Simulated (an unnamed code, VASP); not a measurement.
## C: VASP beside the unnamed code

```xyz
4
Lattice="2.3439 0.0000 0.0000 -1.1720 2.1293 0.0000 0.0000 0.0000 7.2458" Properties=species:S:1:pos:R:3 pbc="T T T"
C     0.0000    0.0000    0.0181
C     0.0000    0.0000    3.6410
C     0.0000    1.4196    0.0181
C     1.1720    0.7098    3.6410
```

Change from the starting cell: mode 4 frozen in at -0.000 Å, normal strain along x -0.0467.

Alike in both runs: task single point; functional PBEsol; k mesh 18 × 18 × 6; occupations gaussian, width 0.15 eV; no spin polarisation.

|  | VASP | unnamed code |
| --- | --- | --- |
| version | VASP 6.6.1 | unnamed code |
| potentials or method | VASP PAW PBE potentials, release 64 (C) | scalar-relativistic, plane waves, PAW |
| plane-wave cutoff (eV) | 520 | 520 |
| valence electrons in the cell | 16 | 16 |

VASP gave:

| Property | Result |
| --- | --- |
| gap on the k mesh at the Fermi level (eV) | 0.40 |
| least direct gap on the mesh (eV) | 0.40 |
| pressure (GPa) | 21.9 |
| traceless stress, the component that is largest in VASP (GPa) | 33.69 |
| rms of the force components (eV/Å) | 0.479 |

Q: Estimate the unnamed code's values.

A: gap on the k mesh at the Fermi level (eV): 0.40; least direct gap on the mesh (eV): 0.40; pressure (GPa): 21.2; traceless stress, the component that is largest in VASP (GPa): 33.21; rms of the force components (eV/Å): 0.472.

VASP's potentials were made for PBE, not for PBEsol, and the unnamed code warns of the same on its side. Atom by atom the forces differ by 0.006 eV/Å (rms over components).

How long it took:

- unnamed code: 12 s of wall time on 2 threads of an Arm Neoverse N1, started by `dft run input.yaml --threads 2 --pin off --max-ram 4096MiB --backend cpu --events-out ev --progress --plain --runs-dir out`.

Each run was timed once on a shared host, so it is rough. A time includes anything else that the run computed. The unnamed code was a development build.
